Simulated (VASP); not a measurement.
Wanted: the native input for a VASP 6.6.1 run.

| Property | Result |
| --- | --- |
| Task | single point |
| Functional | PBE |
| Potentials or basis | VASP PAW PBE potentials, release 64 (Mo_sv, S) |
| Cutoff | 500 eV |
| k mesh | 7 × 7 × 1 |
| Occupations | fermi-dirac, width 0.05 eV |
| Spin | no spin polarisation |
| Dipole correction | no |
| Further INCAR settings | ALGO = Normal; EDIFF = 1e-06; NBANDS = 49 |

The structure of MoS2 lies in POSCAR:

```
MoS2
1.0
    3.1840155185     -0.0318401552      0.0000000000
   -1.6195821424      2.7733584026      0.0000000000
    0.0000000000      0.0000000000     28.3873198000
Mo S
3 6
Direct
    0.3326781448      0.6666387011      0.2608554210
    0.3326781448      0.6666387011      0.7391445790
    0.6692861278      0.3334530661      0.0000000000
    0.6640470281      0.3332097963      0.2058001723
    0.6640473253      0.3332095397      0.6840921276
    0.3379177712      0.6668820965      0.9449450947
    0.6640473253      0.3332095397      0.3159078724
    0.6640470281      0.3332097963      0.7941998277
    0.3379177712      0.6668820965      0.0550549053
```

These files were run (other wordings do the same):

INCAR

```
PREC     = Accurate       # precision mode
ENCUT    = 500            # plane-wave cutoff, eV
EDIFF    = 1E-6           # SCF threshold, eV
ISMEAR   = -1             # smearing method
SIGMA    = 0.05           # smearing width, eV
LREAL    = F              # projectors in reciprocal space
LASPH    = T              # aspherical terms in the spheres
NELM     = 120            # most SCF steps
ALGO     = Normal         # electronic algorithm
ISIF     = 2              # what is computed and relaxed
LWAVE    = F              # write WAVECAR
LCHARG   = T              # write CHGCAR
GGA      = PE             # functional
LELF     = T              # ELF
LVHAR    = T            
NBANDS   = 49             # bands
GGA_COMPAT= F
```

KPOINTS

```
Automatic mesh
0
Gamma
  7 7 1
```

Potentials or basis: VASP PAW PBE potentials, release 64 (Mo_sv, S).

Command:

```bash
$ cat potpaw_PBE.64/Mo_sv/POTCAR potpaw_PBE.64/S/POTCAR > POTCAR
$ mpirun -np 1 vasp_std > vasp.out
```

It gave:

| Item | Value |
| --- | --- |
| Largest force | 0.012 eV/Å |
| Band gap on the k mesh | 1.72 eV (least direct gap 2.07 eV) |

Caveat: there is no dipole correction, which matters where the two faces differ.

It took 13 min on 1 thread of Oxide Virtual Turin-like Processor, on a shared host, peak memory 0.43 GiB.
